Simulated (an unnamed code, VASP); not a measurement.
# Two plane-wave programs on Bi

```xyz
2
Lattice="2.2452 1.2962 3.8388 -2.2452 1.2962 3.8388 0.0000 -2.5925 3.8388" Properties=species:S:1:pos:R:3 pbc="T T T"
Bi    0.0000    0.0000    2.7307
Bi    0.0000    0.0000    8.7858
```

Alike in both runs: task single point; functional LDA; k mesh 9 × 9 × 9; occupations methfessel-paxton of order 1, width 0.2 eV; no spin polarisation.

|  | VASP | unnamed code |
| --- | --- | --- |
| version | VASP 6.6.1 | unnamed code |
| potentials or method | VASP PAW LDA potentials, release 64 (Bi_d), cutoff 520 eV | plane waves (420 eV) with PAW, scalar-relativistic |
| valence electrons in the cell | 30 | 30 |

```tsv
	VASP	unnamed code	unnamed code less VASP
pressure (GPa)	0.1	0.0	-0.10
traceless stress, the component that is largest in VASP (GPa)	-0.09	-0.08	+0.017
```

LDA's correlation is that of Perdew and Zunger in VASP and of Perdew and Wang (1992) in the unnamed code.

Neither program's run includes spin-orbit coupling.

How long it took:

- unnamed code: 7.5 s of wall time on 2 threads of an Arm Neoverse N1, started by `dft run input.yaml --threads 2 --pin off --max-ram 5120MiB --backend cpu --events-out ev --progress --plain --runs-dir out`.

Each run was timed once on a shared host, so it is rough. A time includes anything else that the run computed. The unnamed code was a development build. These times show the scale of the cost.
